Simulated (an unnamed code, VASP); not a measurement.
# Two plane-wave programs on MgI

File INCAR:

```
SYSTEM = MgI
PREC = Accurate ; ENCUT = 600
EDIFF = 1E-6 ; ISMEAR = 0
SIGMA = 0.1 ; LREAL = .FALSE.
LASPH = .TRUE. ; NELM = 60
ALGO = Normal ; ISIF = 3
LWAVE = .FALSE. ; LCHARG = .FALSE.
GGA = PS ; IBRION = 2
NSW = 80 ; EDIFFG = -0.01
```

KPOINTS

```
regular mesh
0
G
  12 12 4
  0 0 0
```

The input POSCAR:

```
MgI
1.0
    3.9589848186      0.0000000000      0.0000000000
   -1.9794924093      3.4285814261      0.0000000000
    0.0000000000      0.0000000000      9.9091559487
Mg I
2 2
Direct
    0.6666666667      0.3333333333      0.8404774793
    0.3333333333      0.6666666667      0.3404774793
    0.6666666667      0.3333333333      0.5345225207
    0.3333333333      0.6666666667      0.0345225207
```

Input for the unnamed code:

```yaml
crystal:
  lattice:
    - [3.9589848186, 0.0, 0.0]
    - [-1.9794924093, 3.4285814261, 0.0]
    - [0.0, 0.0, 9.9091559487]
  atoms:
    - { symbol: Mg, position: [0.6666666667, 0.3333333333, 0.8404774793] }
    - { symbol: Mg, position: [0.3333333333, 0.6666666667, 0.3404774793] }
    - { symbol: I, position: [0.6666666667, 0.3333333333, 0.5345225207] }
    - { symbol: I, position: [0.3333333333, 0.6666666667, 0.0345225207] }
basis:
  ecutwfc: 420
kpoints:
  mp_grid: { grid: [12, 12, 4] }
hamiltonian:
  xc: pbesol
scf:
  occupations: { method: gaussian, width: 0.1 }
output:
  forces: true
  stress: true
  eigenvalues: true
relax:
  adjacent_minimum: "off"
  f_tol: 0.01
  max_steps: 60
  cell: { stress_tol: 0.1 }
```

Alike in both runs: task relaxation of cell and atoms; functional PBEsol; k mesh 12 × 12 × 4; occupations gaussian, width 0.1 eV; no spin polarisation.

|  | VASP | unnamed code |
| --- | --- | --- |
| version | VASP 6.6.1 | unnamed code |
| potentials or method | VASP PAW PBE potentials, release 64 (Mg, I), cutoff 600 eV | scalar-relativistic, plane waves, PAW |
| valence electrons in the cell | 18 | 54 |

```tsv
	VASP	unnamed code	unnamed code less VASP
gap on the k mesh at the Fermi level, each at its own relaxed structure (eV)	none	none	-
relaxed volume (Å³/atom)	33.86	33.88	+0.017
relaxed length of the cell vector where the two differ most (Å)	9.920	9.915	-0.0051
```

VASP's potentials were made for PBE, not for PBEsol. A gap of «none» marks a metal or a gap that the smearing closes. VASP's potentials hold 18 valence electrons a cell and the unnamed code's 54, so a difference there can come from the potentials and not from the codes.

Neither program's run includes spin-orbit coupling.

Cost of the runs:

|  | unnamed code | VASP |
| --- | --- | --- |
| wall time | 84 s | not given |
| run on | 1 thread | 1 core |
| processor | Arm Neoverse V1 | Intel Xeon 6975P-C (Granite Rapids) |
| launch command | `dft run input.yaml --threads 1 --pin off --max-ram 2560MiB --backend cpu --events-out ev --progress --plain --runs-dir out` | `mpirun -np 1 vasp_std > vasp.out` |

Each run was timed once on a shared host, so it is rough. The unnamed code's time covers its whole relaxation, of 3 steps. The unnamed code was a development build. These times show the scale of the cost.
